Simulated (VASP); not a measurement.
# C in VASP: a series of runs

C is run at these levels: PBEsol+D3(BJ); tasks: single point.

Everything below comes from runs of VASP 6.6.1. Logs are shortened: lines on timing, memory, paths and dates and some standing lists are left out, and cuts for length are marked.

## 1. The cell of the first run

Symmetry: Pmma, No. 51, orthorhombic system. Conventional cell: a = 2.458 Å, b = 3.529 Å, c = 4.257 Å, α = 90.00°, β = 90.00°, γ = 90.00°. C (site symmetry mm2) has 3 C at 1.34 to 1.54 Å within 1.8 Å. C (site symmetry mm2) has 3 C at 1.39 to 1.54 Å within 1.9 Å.

## 2. Single point, PBEsol+D3(BJ) (atoms displaced along several vibrational modes)

File INCAR:

```
SYSTEM = C
PREC = Accurate ; ENCUT = 600
EDIFF = 1E-6 ; ISMEAR = 0
SIGMA = 0.15 ; LREAL = .False.
LASPH = .True. ; NELM = 120
ALGO = Normal ; ISIF = 2
LWAVE = .False. ; LCHARG = .False.
GGA = PS ; IVDW = 12
NBANDS = 16 ; GGA_COMPAT = .False.
```

File KPOINTS:

```
Automatic mesh
0
Gamma
  18 12 10
  0 0 0
```

File POSCAR:

```
C
1.0
   -2.4576582504      0.0000000000      0.0000000000
    0.0000000000      0.0000000000     -3.5294825081
    0.0000000000     -4.2567889574      0.0000000000
C
4
Direct
    0.5000000000      0.0000000000      0.1878093639
    0.0000000000      0.0000000000      0.6737142324
    0.0000000000      0.0000000000      0.3121906361
    0.5000000000      0.0000000000      0.8262857676
```

Potentials or basis: VASP PAW PBE potentials, release 64 (C).

Launch:

```console
cat potpaw_PBE.64/C/POTCAR > POTCAR
mpirun -np 1 vasp_std > vasp.out
```

OUTCAR:

```text
SYSTEM = C
   PREC = Accurate
   ENCUT = 600
   EDIFF = 1E-6
   ISMEAR = 0
   LREAL = .False.
   LASPH = .True.
   NELM = 120
   ISIF = 2
   GGA = PS
   IVDW = 12
 IVDW          = 12

 ion  position               nearest neighbor table
   1  0.500  0.000  0.188-   3 1.34   3 1.34   4 1.54
   2  0.000  0.000  0.674-   4 1.39   4 1.39   3 1.54
   3  0.000  0.000  0.312-   1 1.34   1 1.34   2 1.54
   4  0.500  0.000  0.826-   2 1.39   2 1.39   1 1.54

  LATTYP: Found a simple orthorhombic cell.
 ALAT       =     2.4576582504
 B/A-ratio  =     1.4361160701
 C/A-ratio  =     1.7320508076

  Lattice vectors:

 A1 = (  -2.4576582504,   0.0000000000,   0.0000000000)
 A2 = (   0.0000000000,   0.0000000000,  -3.5294825081)
 A3 = (   0.0000000000,  -4.2567889574,   0.0000000000)

Analysis of symmetry for initial positions (statically):
=====================================================================
 Subroutine PRICEL returns:
 Original cell was already a primitive cell.

 Routine SETGRP: Setting up the symmetry group for a
 simple orthorhombic supercell.

 Subroutine GETGRP returns: Found  8 space group operations
 (whereof  4 operations were pure point group operations)
 out of a pool of  8 trial point group operations.

The static configuration has the point symmetry C_2v.
 The point group associated with its full space group is D_2h.

Analysis of symmetry for dynamics (positions and initial velocities):
=====================================================================
 Subroutine PRICEL returns:
 Original cell was already a primitive cell.

 Routine SETGRP: Setting up the symmetry group for a
 simple orthorhombic supercell.

 Subroutine GETGRP returns: Found  8 space group operations
 (whereof  4 operations were pure point group operations)
 out of a pool of  8 trial point group operations.

The dynamic configuration has the point symmetry C_2v.
 The point group associated with its full space group is D_2h.

 Subroutine INISYM returns: Found  8 space group operations
 (whereof  4 operations are pure point group operations),
 and found     1 'primitive' translations

----------------------------------------------------------------------------------------

                                     Primitive cell

  volume of cell :      36.9245

  direct lattice vectors                    reciprocal lattice vectors
    -2.457658250  0.000000000  0.000000000    -0.406891397  0.000000000  0.000000000
     0.000000000  0.000000000 -3.529482508     0.000000000  0.000000000 -0.283327654
     0.000000000 -4.256788957  0.000000000     0.000000000 -0.234918858  0.000000000

  length of vectors
     2.457658250  3.529482508  4.256788957     0.406891397  0.283327654  0.234918858

  position of ions in fractional coordinates (direct lattice)
     0.500000000  0.000000000  0.187809364
     0.000000000  0.000000000  0.673714232
     0.000000000  0.000000000  0.312190636
     0.500000000  0.000000000  0.826285768

  ion indices of the primitive-cell ions
   primitive index   ion index
                 1           1
                 2           2
                 3           3
                 4           4

----------------------------------------------------------------------------------------

 KPOINTS: Automatic mesh

Automatic generation of k-mesh.
 Grid dimensions read from file:
 generate k-points for:   18   12   10

 Generating k-lattice:

  Cartesian coordinates                     Fractional coordinates (reciprocal lattice)
    -0.022605078  0.000000000  0.000000000     0.055555556  0.000000000  0.000000000
     0.000000000  0.000000000 -0.023610638     0.000000000  0.083333333  0.000000000
     0.000000000 -0.023491886  0.000000000     0.000000000  0.000000000  0.100000000

  Length of vectors
     0.022605078  0.023610638  0.023491886

  Shift w.r.t. Gamma in fractional coordinates (k-lattice)
     0.000000000  0.000000000  0.000000000

 Subroutine IBZKPT returns following result:
 ===========================================

 Found    420 irreducible k-points:

 Following reciprocal coordinates:
            Coordinates               Weight
  0.000000  0.000000  0.000000      1.000000
  0.055556  0.000000  0.000000      2.000000
  0.111111  0.000000  0.000000      2.000000
  0.166667  0.000000  0.000000      2.000000
  0.222222  0.000000  0.000000      2.000000
  0.277778  0.000000  0.000000      2.000000
[... 16 lines left out ...]
  0.111111  0.166667  0.000000      4.000000
  0.166667  0.166667  0.000000      4.000000
 [... further k-points ...]
   k-points           NKPTS =    420   k-points in BZ     NKDIM =    420   number of bands    NBANDS=     16
   number of dos      NEDOS =    301   number of ions     NIONS =      4
   total plane-waves  NPLWV =  20160
   dimension x,y,z NGX =    20 NGY =   28 NGZ =   36
   dimension x,y,z NGXF=    40 NGYF=   56 NGZF=   72
   ions per type =               4
   NGX,Y,Z   is equivalent  to a cutoff of  13.53, 13.19, 14.06 a.u.
   NGXF,Y,Z  is equivalent  to a cutoff of  27.06, 26.38, 28.12 a.u.
 SYSTEM =  C
   PREC   = accura    normal or accurate (medium, high low for compatibility)
   ISTART =      0    job   : 0-new  1-cont  2-samecut
   ICHARG =      2    charge: 1-file 2-atom 10-const
   ISPIN  =      1    spin polarized calculation?
   LNONCOLLINEAR =      F non collinear calculations
   LSORBIT =      F    spin-orbit coupling
   LASPH  =      T    aspherical Exc in radial PAW
   ENCUT  =  600.0 eV  44.10 Ry    6.64 a.u.   4.91  7.05  8.50*2*pi/ulx,y,z
   NELM   =    120;   NELMIN=  2; NELMDL= -5     # of ELM steps
   EDIFF  = 0.1E-05   stopping-criterion for ELM
   LREAL  =      F    real-space projection
   EDIFFG = 0.1E-04   stopping-criterion for IOM
   NSW    =      0    number of steps for IOM
   IBRION =     -1    ionic relax: 0-MD 1-quasi-New 2-CG
   NFREE  =      0    steps in history (QN), initial steepest desc. (CG)
   ISIF   =      2    stress and relaxation
   ISYM   =      2    0-nonsym 1-usesym 2-fastsym
   POTIM  = 0.5000    time-step for ionic-motion
   TEBEG  =    0.0;   TEEND  =   0.0 temperature during run
   PSTRESS=    0.0 pullay stress
   NELECT =      16.0000    total number of electrons
   NUPDOWN=      -1.0000    fix difference up-down
   EMIN   =  10.00;   EMAX   =-10.00  energy-range for DOS
   EFERMI =   0.00;   METHOD = LEGACY
   ISMEAR =     0;   SIGMA  =   0.15  broadening in eV -4-tet -1-fermi 0-gaus
   EFERMI_NEDOS =   21; number of points for ismear=-14 and -15
   IALGO  =     38    algorithm
   IMIX   =      4    mixing-type and parameters
     AMIX     =   0.40;   BMIX     =  1.00
     AMIX_MAG =   1.60;   BMIX_MAG =  1.00
  volume/ion in A,a.u.               =       9.23        62.29
  Fermi-wavevector in a.u.,A,eV,Ry     =   1.238825  2.341040 20.880688  1.534687
  Thomas-Fermi vector in A             =   2.373334
   LORBIT       =      0    0 simple, 1 ext, 2 COOP (PROOUT), +10 PAW based schemes
   GGA     = PS    functional components
   LHFCALC =     F    Hartree Fock is set to
   AEXX    =    0.0000 exact exchange contribution
   IVDW    =    12    specifies the selected vdW correction
   LEPSILON=     F    determine dielectric tensor
   LRPA    =     F    only Hartree local field effects (RPA)
 non-spin polarized calculation
 Gauss-broadening in eV      SIGMA  =   0.15
  energy-cutoff  :      600.00
  volume of cell :       36.92
 maximum number of plane-waves:      1256
 NGX is ok and might be reduce to    20

 number of electron      16.0000003 magnetization

 Free energy of the ion-electron system (eV)
  ---------------------------------------------------
  ext. energy  EPLUGINS =         0.00000000
  ---------------------------------------------------
  free energy    TOTEN  =       -37.70038801 eV

  energy without entropy =      -37.69926182  energy(sigma->0) =      -37.69982492

 E-fermi :   4.1454     XC(G=0): -10.1860

 val. band max:        4.1317735644   @ k =   0.3889   0.3333   0.0000
 cond. band min:       4.1759366798   @ k =   0.3889   0.5000   0.1000
 fundamental gap:      0.0441631154
 Fermi energy:         4.1454334458

 k-point     1 :       0.0000    0.0000    0.0000
  band No.  band energies     occupation
      1     -15.4524      2.00000
      2     -10.4398      2.00000
      3      -8.2371      2.00000
      4      -3.3049      2.00000
      5      -2.7289      2.00000
      6      -0.3107      2.00000
[... 8 lines left out ...]
     15      15.5370      0.00000
     16      16.0706      0.00000

 k-point     2 :       0.0556    0.0000    0.0000
  band No.  band energies     occupation
      1     -15.3984      2.00000
      2     -10.3963      2.00000
      3      -8.1829      2.00000
      4      -3.5144      2.00000
      5      -2.6618      2.00000
      6      -0.5031      2.00000
[... 8 lines left out ...]
     15      15.6000      0.00000
     16      15.8434      0.00000

 k-point     3 :       0.1111    0.0000    0.0000
  band No.  band energies     occupation
      1     -15.2366      2.00000
      2     -10.2664      2.00000
      3      -8.0223      2.00000
      4      -4.0944      2.00000
      5      -2.4608      2.00000
      6      -1.0296      2.00000
[... 8 lines left out ...]
     15      15.2015      0.00000
     16      15.7868      0.00000

 k-point     4 :       0.1667    0.0000    0.0000
  band No.  band energies     occupation
      1     -14.9676      2.00000
      2     -10.0498      2.00000
      3      -7.7611      2.00000
      4      -4.9317      2.00000
      5      -2.1275      2.00000
      6      -1.7813      2.00000
[... 8 lines left out ...]
     15      15.2898      0.00000
     16      16.0903      0.00000
[... 324 lines left out ...]
 k-point    22 :       0.0556    0.1667    0.0000
  band No.  band energies     occupation
      1     -15.3491      2.00000
      2     -10.3605      2.00000
      3      -8.1506      2.00000
      4      -3.5066      2.00000
      5      -3.0998      2.00000
      6      -0.4976      2.00000
[... 8 lines left out ...]
     15      15.8720      0.00000
     16      16.0676      0.00000

 k-point    23 :       0.1111    0.1667    0.0000
  band No.  band energies     occupation
      1     -15.1878      2.00000
      2     -10.2310      2.00000
      3      -7.9901      2.00000
      4      -4.0841      2.00000
      5      -2.8967      2.00000
      6      -1.0227      2.00000
[... 8 lines left out ...]
     15      15.9446      0.00000
     16      15.9736      0.00000

 k-point    24 :       0.1667    0.1667    0.0000
  band No.  band energies     occupation
      1     -14.9198      2.00000
      2     -10.0154      2.00000
      3      -7.7291      2.00000
      4      -4.9180      2.00000
      5      -2.5596      2.00000
      6      -1.7725      2.00000
[... 8 lines left out ...]
     15      15.7174      0.00000
     16      16.1178      0.00000

 [... further k-points ...]

------------------------ aborting loop because EDIFF is reached ----------------------------------------

 Edisp (eV)   -0.41767

 E8    (eV) :    -0.2029

  FORCE on cell =-STRESS in cart. coord.  units (eV):
  Direction    XX          YY          ZZ          XY          YZ          ZX
  --------------------------------------------------------------------------------------
  -------------------------------------------------------------------------------------
  Total       5.31012    -0.88759    -0.09267     0.00000     0.00000     0.00000
  in kB     230.40960   -38.51326    -4.02106     0.00000     0.00000     0.00000
  external pressure =       62.63 kB  Pullay stress =        0.00 kB

 VOLUME and BASIS-vectors are now :
 -----------------------------------------------------------------------------
  energy-cutoff  :      600.00
  volume of cell :       36.92
      direct lattice vectors                 reciprocal lattice vectors
    -2.457658250  0.000000000  0.000000000    -0.406891397  0.000000000  0.000000000
     0.000000000  0.000000000 -3.529482508     0.000000000  0.000000000 -0.283327654
     0.000000000 -4.256788957  0.000000000     0.000000000 -0.234918858  0.000000000

 POSITION                                       TOTAL-FORCE (eV/Angst)
 -----------------------------------------------------------------------------------
     -1.22883     -0.79946      0.00000         0.000000      7.937126      0.000000
      0.00000     -2.86786      0.00000         0.000000      3.210962      0.000000
      0.00000     -1.32893      0.00000         0.000000     -7.937126      0.000000
     -1.22883     -3.51732      0.00000         0.000000     -3.210962      0.000000
 -----------------------------------------------------------------------------------
    total drift:                               -0.000000      0.000000      0.000000

  FREE ENERGIE OF THE ION-ELECTRON SYSTEM (eV)
  ---------------------------------------------------
  free  energy   TOTEN  =       -38.1180574363 eV

  energy  without entropy=      -38.1169312458  energy(sigma->0) =      -38.11749434
```

Wall time 4.6 min (1 thread of AMD EPYC 9755, shared host); peak memory 0.29 GiB.

Results:

```
Free energy                : -38.1181 eV
Pressure                   : 6.3 GPa
Largest force              : 7.937 eV/Å
Band gap on the k mesh     : zero (bands 8 and 9 overlap by 0.58 eV)
Dispersion energy per atom : -0.104 eV
```

Forces on the atoms (eV/Å):
```
C    0.000  7.937  0.000
C    0.000  3.211  0.000
C    0.000 -7.937  0.000
C    0.000 -3.211  0.000
```

Stress tensor (GPa, compression positive):
```
23.04  0.00  0.00
 0.00 -3.85  0.00
 0.00  0.00 -0.40
```

Caveat: the cell differs from its parent crystal (atoms displaced along several vibrational modes); the stress differs along the axes, from -4 to 23 GPa; the PAW data sets were made with another functional, which shifts forces and pressure a little.

[end of part 1 of 2]

The gap in the log of VASP goes by the Fermi energy; the results here count the filled bands.